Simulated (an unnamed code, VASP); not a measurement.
## HC6: VASP beside the unnamed code

```xyz
14
Lattice="4.8889 0.0000 0.0000 -1.2222 8.7843 0.0000 0.0000 0.0000 22.7473" Properties=species:S:1:pos:R:3 pbc="T T T"
C     0.0000    0.6802    4.0000
C     2.4445    0.6802    4.0000
C     1.2222    0.8503    4.6849
C     3.6667    0.8503    4.6849
C     1.2222    1.1904    6.0546
C     3.6667    1.1904    6.0546
C     0.0000    1.3569    6.7217
C     2.4445    1.3569    6.7217
C     0.0000    1.7154    8.1516
C     2.4445    1.7154    8.1516
C     1.2222    1.8661    8.7473
C     3.6667    1.8661    8.7473
H     0.1826    0.4031    9.8373
H    -0.1826    3.0278    9.8373
```

Alike in both runs: task single point; functional LDA; k mesh 6 × 3 × 1; occupations gaussian, width 0.1 eV; no spin polarisation.

|  | VASP | unnamed code |
| --- | --- | --- |
| version | VASP 6.6.1 | unnamed code |
| potentials or method | VASP PAW LDA potentials, release 64 (C, H) | scalar-relativistic, plane waves, PAW |
| plane-wave cutoff (eV) | 520 | 420 |
| valence electrons in the cell | 50 | 50 |

VASP gave:

| Property | Result |
| --- | --- |
| gap on the k mesh at the Fermi level (eV) | none |
| rms of the force components (eV/Å) | 1.420 |

**Question.** Estimate the unnamed code's values.

**Answer.** gap on the k mesh at the Fermi level (eV): none; rms of the force components (eV/Å): 1.426.

The unnamed code warns that its potentials were made for another functional, while VASP's fit it. LDA's correlation is that of Perdew and Zunger in VASP and of Perdew and Wang (1992) in the unnamed code. Atom by atom the forces differ by 0.025 eV/Å (rms over components). A gap of «none» marks a metal or a gap that the smearing closes.

How long it took:

|  | VASP | unnamed code |
| --- | --- | --- |
| wall time | not given | 81 s |
| run on | 1 core | 1 thread |
| processor | virtual AMD Turin | Arm Neoverse N1 |
| launch command | `mpirun -np 1 vasp_std > vasp.out` | `dft run input.yaml --threads 1 --pin off --max-ram 3072MiB --backend cpu --events-out ev --progress --plain --runs-dir out` |

Each time is that of a single run on a shared host, so it is rough. A time includes anything else that the run computed. The unnamed code was a development build. These times show the scale of the cost.
